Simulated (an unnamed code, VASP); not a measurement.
# CaF2: VASP beside the unnamed code

```
CELL_PARAMETERS angstrom
0.00000 2.80308 2.67692
2.80308 0.00000 2.67692
2.80308 2.80308 0.00000
ATOMIC_POSITIONS crystal
Ca 0.00000 0.00000 0.00000
F 0.25000 0.25000 0.25000
F 0.75000 0.75000 0.75000
```

Change from the starting cell: epitaxial_xy strain +3.1%.

Alike in both runs: task single point; functional PBE; k mesh 8 × 8 × 8; occupations fermi-dirac, width 0.02 eV; no spin polarisation.

|  | VASP | unnamed code |
| --- | --- | --- |
| version | VASP 6.6.1 | unnamed code |
| potentials or method | VASP PAW PBE potentials, release 64 (Ca_sv, F) | plane waves, PAW |
| plane-wave cutoff (eV) | 520 | 420 |
| valence electrons in the cell | 24 | 24 |

|  | VASP | unnamed code | unnamed code less VASP |
| --- | --- | --- | --- |
| gap on the k mesh at the Fermi level (eV) | 6.87 | 6.89 | +0.021 |
| pressure (GPa) | -0.1 | -0.4 | -0.29 |
| traceless stress, the component that is largest in VASP (GPa) | 3.46 | 3.49 | +0.033 |

How long it took:

- unnamed code: 0.71 s of wall time on 4 threads of an Arm Neoverse V2, started by `dft run input.yaml --threads 4 --pin off --max-ram 4608MiB --backend cpu --events-out ev --progress --plain --runs-dir out`.

Each run was timed once on a shared host, so it is rough. A time includes anything else that the run computed. The unnamed code was a development build. These times show the scale of the cost.
